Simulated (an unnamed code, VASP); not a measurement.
**AlNi: VASP beside the unnamed code**

Contents of INCAR:

```
ALGO = Fast
EDIFF = 1E-6
ENCUT = 520
GGA = PS
ISIF = 2
ISMEAR = 0
LASPH = True
LCHARG = False
LREAL = False
LWAVE = False
NBANDS = 14
NELM = 60
PREC = Accurate
SIGMA = 0.15
```

KPOINTS

```
k-points
0
Gamma
  16 16 16
```

File POSCAR:

```
AlNi
1.0
    2.1222677803     -2.1222113841      0.0000000000
    2.1222677803      2.1222113841      0.0000000000
    0.0000000000      0.0000000000      2.7159000000
Al Ni
1 1
Direct
    0.0000000000      0.0000000000      0.0000000000
    0.5000000000      0.5000000000      0.5000000000
```

Input for the unnamed code:

```yaml
crystal:
  lattice:
    - [2.1222677803, -2.1222113841, 0.0]
    - [2.1222677803, 2.1222113841, 0.0]
    - [0.0, 0.0, 2.7159]
  atoms:
    - { symbol: Al, position: [0.0, 0.0, 0.0] }
    - { symbol: Ni, position: [0.5, 0.5, 0.5] }
basis:
  ecutwfc: 520.0
kpoints:
  mp_grid: { grid: [16, 16, 16] }
hamiltonian:
  xc: pbesol
  pseudopotentials: { kind: paw, paw: { folder: soft_1 } }
scf:
  occupations: { method: gaussian, width: 0.15 }
output:
  forces: true
  stress: true
  eigenvalues: true
```

Alike in both runs: task single point; functional PBEsol; k mesh 16 × 16 × 16; occupations gaussian, width 0.15 eV; no spin polarisation.

|  | VASP | unnamed code |
| --- | --- | --- |
| version | VASP 6.6.1 | unnamed code |
| potentials or method | VASP PAW PBE potentials, release 64 (Al, Ni) | scalar-relativistic, plane waves, PAW |
| plane-wave cutoff (eV) | 520 | 520 |
| valence electrons in the cell | 13 | 21 |

```csv
,VASP,unnamed code,unnamed code less VASP
gap on the k mesh at the Fermi level (eV),none,none,-
pressure (GPa),-6.2,-6.1,+0.15
"traceless stress, the component that is largest in VASP (GPa)",6.46,6.33,-0.125
```

VASP's potentials were made for PBE, not for PBEsol, and the unnamed code warns of the same on its side. A gap of «none» marks a metal or a gap that the smearing closes. The functional is the same, so the differences come from potentials, cutoffs and numerics. VASP's potentials hold 13 valence electrons a cell and the unnamed code's 21, so a difference there can come from the potentials and not from the codes. The unnamed code's warnings: near symmetry operations not taken.

Cost of the runs:

- unnamed code: 19 s of wall time on 2 threads of an Arm Neoverse N1, started by `dft run input.yaml --threads 2 --pin off --max-ram 4096MiB --backend cpu --events-out ev --progress --plain --runs-dir out`.

Each time is that of a single run on a host shared with other jobs, which can slow it. A time includes anything else that the run computed. The unnamed code was a development build. These times show the scale of the cost.
